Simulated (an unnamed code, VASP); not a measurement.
# Ta in VASP and in the unnamed code

```
Ta
1.0
     2.72045    0.00000    0.00000
     0.00000    2.72045    0.00000
     0.00000    0.00000   27.40385
Ta
2
Direct
  0.50000 0.50000 0.33972
  0.50000 0.50000 0.24414
```

Alike in both runs: functional PBE; k mesh 6 × 6 × 1; occupations gaussian, width 0.1 eV; no spin polarisation.

The unnamed code relaxed the structure, and its values are those at the end. VASP's run is a single point on that final structure, the one shown.

|  | VASP | unnamed code |
| --- | --- | --- |
| version | VASP 6.6.1 | unnamed code |
| potentials or method | VASP PAW PBE potentials, release 64 (Ta_pv) | scalar-relativistic, plane waves, PAW |
| plane-wave cutoff (eV) | 520 | 420 |
| valence electrons in the cell | 22 | 26 |

```tsv
	VASP	unnamed code	unnamed code less VASP
gap on the k mesh at the Fermi level (eV)	none	none	-
rms of the force components (eV/Å)	0.008	0.011	+0.0033
```

A gap of «none» marks a metal or a gap that the smearing closes. VASP's potentials hold 22 valence electrons a cell and the unnamed code's 26, so a difference there can come from the potentials and not from the codes. The unnamed code's warnings: slab cell height set.

The k mesh is coarse, so the values compare programs but aren't converged. Neither program's run includes spin-orbit coupling.

Cost of the runs:

- unnamed code: 11 s of wall time on 1 thread of an AMD EPYC 9R14 (Zen 4), started by `dft run input.yaml --threads 1 --pin off --max-ram 2048MiB --backend cpu --events-out ev --progress --plain --runs-dir out`.

Each run was timed once on a shared host, so it is rough. The unnamed code's time covers its whole relaxation, of 7 steps. The unnamed code was a development build. These times show the scale of the cost.
